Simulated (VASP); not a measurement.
# Ag in VASP: notebook, part 2 of 2

VASP 6.6.1.

## Step 4: Single point, PBE

INCAR

```
SYSTEM = Ag
  ALGO = Normal
  EDIFF = 1E-7
  ENCUT = 520
  GGA = PE
  ISIF = 2
  ISMEAR = 0
  LASPH = .True.
  LCHARG = .True.
  LELF = .True.
  LREAL = Auto
  LUSENCCL = .False.
  LVHAR = .True.
  LWAVE = .False.
  NBANDS = 174
  NELM = 100
  PREC = Accurate
  SIGMA = 0.1
```

KPOINTS

```
k-points
0
Gamma
  3 3 1
  0 0 0
```

POSCAR

```
Ag
1.0
    8.8034794258      0.0000000000      0.0000000000
    0.0000000000      8.8034794258      0.0000000000
    0.0000000000      0.0000000000     16.1500000000
Ag
28
Direct
    0.0000000000      0.0000000000      0.3715170279
    0.3333333172      0.0000000000      0.3715170279
    0.6666666344      0.0000000000      0.3715170279
    0.0000000000      0.3333333172      0.3715170279
    0.3333333172      0.3333333172      0.3715170279
    0.6666666344      0.3333333172      0.3715170279
    0.0000000000      0.6666666344      0.3715170279
    0.3333333172      0.6666666344      0.3715170279
    0.6666666344      0.6666666344      0.3715170279
    0.1683638853      0.1666586504      0.4971162848
    0.4999918540      0.1666626261      0.4968820433
    0.8316815029      0.1666575145      0.4970892260
    0.1678035386      0.4988829743      0.4970761610
    0.4999821988      0.4983372810      0.4970949845
    0.8322287866      0.4988883131      0.4970542415
    0.1678074008      0.8344677876      0.4970871827
    0.4999834483      0.8350187062      0.4971085449
    0.8322266283      0.8344608586      0.4970651393
    0.0000302153      0.0008526174      0.6224900929
    0.3307065149     -0.0026112403      0.6252601238
    0.6693588654     -0.0027541383      0.6251782663
    0.0000281707      0.3324856978      0.6224910217
    0.3306339300      0.3359786349      0.6252198762
    0.6694261115      0.3361161942      0.6251352322
   -0.0000019311      0.6666657257      0.6209614861
    0.3341883201      0.6666823100      0.6224897833
    0.6658218548      0.6666802654      0.6224916409
    0.5005193727      0.1669263855      0.7385906502
```

Potentials or basis: VASP PAW PBE potentials, release 64 (Ag).

Launch:

```
cat potpaw_PBE.64/Ag/POTCAR > POTCAR
mpirun -np 1 vasp_std > vasp.out
```

OUTCAR:

```text
SYSTEM = Ag
   EDIFF = 1E-7
   ENCUT = 520
   GGA = PE
   ISIF = 2
   ISMEAR = 0
   LASPH = .True.
   LREAL = Auto
   NELM = 100
   PREC = Accurate

 ion  position               nearest neighbor table
   1  0.000  0.000  0.372-  18 2.90  16 2.90  12 2.91  10 2.91   2 2.93   4 2.93   3 2.93   7 2.93

   2  0.333  0.000  0.372-  16 2.89  17 2.89  10 2.89  11 2.90   3 2.93   5 2.93   1 2.93   8 2.93

   3  0.667  0.000  0.372-  18 2.89  12 2.89  17 2.89  11 2.90   2 2.93   6 2.93   1 2.93   9 2.93
[... 45 lines left out ...]
  26  0.334  0.667  0.622-  17 2.90  14 2.90  16 2.90  13 2.90  23 2.91  20 2.91  27 2.92  25 2.94

  27  0.666  0.667  0.622-  17 2.90  14 2.90  18 2.90  15 2.90  24 2.91  21 2.91  26 2.92  25 2.94

  28  0.501  0.167  0.739-  24 2.79  21 2.79  23 2.79  20 2.80

  LATTYP: Found a simple tetragonal cell.
 ALAT       =     8.8034794258
 C/A-ratio  =     1.8345019303

  Lattice vectors:

 A1 = (   8.8034794258,   0.0000000000,   0.0000000000)
 A2 = (   0.0000000000,   8.8034794258,   0.0000000000)
 A3 = (   0.0000000000,   0.0000000000,  16.1500000000)

Analysis of symmetry for initial positions (statically):
=====================================================================
 Subroutine PRICEL returns:
 Original cell was already a primitive cell.

 Routine SETGRP: Setting up the symmetry group for a
 simple tetragonal supercell.

 Subroutine GETGRP returns: Found  1 space group operations
 (whereof  1 operations were pure point group operations)
 out of a pool of 16 trial point group operations.

The static configuration has the point symmetry C_1 .

Analysis of symmetry for dynamics (positions and initial velocities):
=====================================================================
 Subroutine PRICEL returns:
 Original cell was already a primitive cell.

[... 161 lines left out ...]
  Fermi-wavevector in a.u.,A,eV,Ry     =   1.025883  1.938638 14.319271  1.052437
  Thomas-Fermi vector in A             =   2.159747
   LORBIT       =      0    0 simple, 1 ext, 2 COOP (PROOUT), +10 PAW based schemes
   GGA     = PE    functional components
   LHFCALC =     F    Hartree Fock is set to
   AEXX    =    0.0000 exact exchange contribution
   IVDW    =     0    specifies the selected vdW correction
   LEPSILON=     F    determine dielectric tensor
   LRPA    =     F    only Hartree local field effects (RPA)
 non-spin polarized calculation
 Gauss-broadening in eV      SIGMA  =   0.10
  energy-cutoff  :      520.00
  volume of cell :     1251.65
 maximum number of plane-waves:     33721
 NGX is ok and might be reduce to    70

 number of electron     307.9999993 magnetization

 Free energy of the ion-electron system (eV)
  ---------------------------------------------------
  ext. energy  EPLUGINS =         0.00000000
  ---------------------------------------------------
  free energy    TOTEN  =       -67.96472109 eV

  energy without entropy =      -67.94432924  energy(sigma->0) =      -67.95452516

 E-fermi :   0.6570     XC(G=0):  -5.8334

 val. band max:        0.6095399929   @ k =   0.3333   0.0000   0.0000
 cond. band min:       0.8757062847   @ k =   0.3333   0.0000   0.0000
 fundamental gap:      0.2661662918
 Fermi energy:         0.6569994267

 k-point     1 :       0.0000    0.0000    0.0000
  band No.  band energies     occupation
      1      -6.1073      2.00000
      2      -5.2067      2.00000
      3      -5.1922      2.00000
      4      -5.1822      2.00000
      5      -5.1822      2.00000
      6      -5.1446      2.00000
[... 834 lines left out ...]
    165       2.5447      0.00000
    166       2.5625      0.00000
 [bands above 166 left out]

------------------------ aborting loop because EDIFF is reached ----------------------------------------

  FORCE on cell =-STRESS in cart. coord.  units (eV):
  Direction    XX          YY          ZZ          XY          YZ          ZX
  --------------------------------------------------------------------------------------
  -------------------------------------------------------------------------------------
  Total       -8.2601746     -8.2795306     -0.5824065      0.0003612     -0.0156126     -0.0155695
  in kB      -10.5734953    -10.5982721     -0.7455135      0.0004623     -0.0199851     -0.0199298
  external PRESSURE =      -7.3057603 kB  Pullay stress =       0.0000000 kB

 VOLUME and BASIS-vectors are now :
 -----------------------------------------------------------------------------
  energy-cutoff  :      520.00
  volume of cell :     1251.65
      direct lattice vectors                 reciprocal lattice vectors
     8.803479426  0.000000000  0.000000000     0.113591451  0.000000000  0.000000000
     0.000000000  8.803479426  0.000000000     0.000000000  0.113591451  0.000000000
     0.000000000  0.000000000 16.150000000     0.000000000  0.000000000  0.061919505

 POSITION                                       TOTAL-FORCE (eV/Angst)
 -----------------------------------------------------------------------------------
      0.00000      0.00000      6.00000         0.000450      0.000548      0.003861
      2.93449      0.00000      6.00000        -0.011601     -0.011141     -0.009384
      5.86899      0.00000      6.00000         0.011454     -0.011168     -0.009361
      0.00000      2.93449      6.00000         0.000441     -0.000886      0.007450
      2.93449      2.93449      6.00000        -0.014118      0.008356     -0.010758
      5.86899      2.93449      6.00000         0.013964      0.008376     -0.010728
[... 20 lines left out ...]
      5.86155      5.86911     10.05324        -0.003709      0.001049     -0.005024
      4.40631      1.46953     11.92824        -0.006484     -0.004280     -0.023811
 -----------------------------------------------------------------------------------
    total drift:                               -0.000285     -0.001987     -0.023593

  FREE ENERGIE OF THE ION-ELECTRON SYSTEM (eV)
  ---------------------------------------------------
  free  energy   TOTEN  =       -67.9647210881 eV

  energy  without entropy=      -67.9443292374  energy(sigma->0) =      -67.95452516
```

Run time: 4.8 min. Hardware: 1 × NVIDIA H100 80GB with 1 thread of AMD EPYC 7R13 (Zen 3), shared host; peak memory 2.1 GiB.

What came out:

- Free energy: -67.9647 eV
- Largest force: 0.072 eV/Å
- Band gap on the k mesh: zero (bands 154 and 155 overlap by 1.09 eV)

Forces on the atoms (eV/Å):
```
Ag   0.000  0.001  0.004
Ag  -0.012 -0.011 -0.009
Ag   0.011 -0.011 -0.009
Ag   0.000 -0.001  0.007
Ag  -0.014  0.008 -0.011
Ag   0.014  0.008 -0.011
Ag   0.000  0.001  0.072
Ag  -0.002  0.003  0.006
Ag   0.002  0.003  0.006
Ag   0.003  0.002 -0.003
Ag   0.001 -0.001  0.009
Ag  -0.004  0.002 -0.001
Ag   0.001 -0.001 -0.003
Ag   0.000 -0.005 -0.001
Ag  -0.001  0.000 -0.003
Ag   0.002 -0.003 -0.002
Ag   0.001  0.004 -0.004
Ag  -0.003 -0.003 -0.003
Ag  -0.001  0.004 -0.006
Ag   0.001  0.001  0.002
Ag   0.002  0.002  0.001
Ag  -0.001 -0.007 -0.006
Ag   0.001  0.001  0.002
Ag   0.002  0.001  0.002
Ag   0.000  0.002 -0.007
Ag   0.004  0.001 -0.004
Ag  -0.004  0.001 -0.005
Ag  -0.006 -0.004 -0.024
```

Caveat: there is no dipole correction, which matters where the two faces differ.

The gap in the log of VASP goes by the Fermi energy; the results here count the filled bands.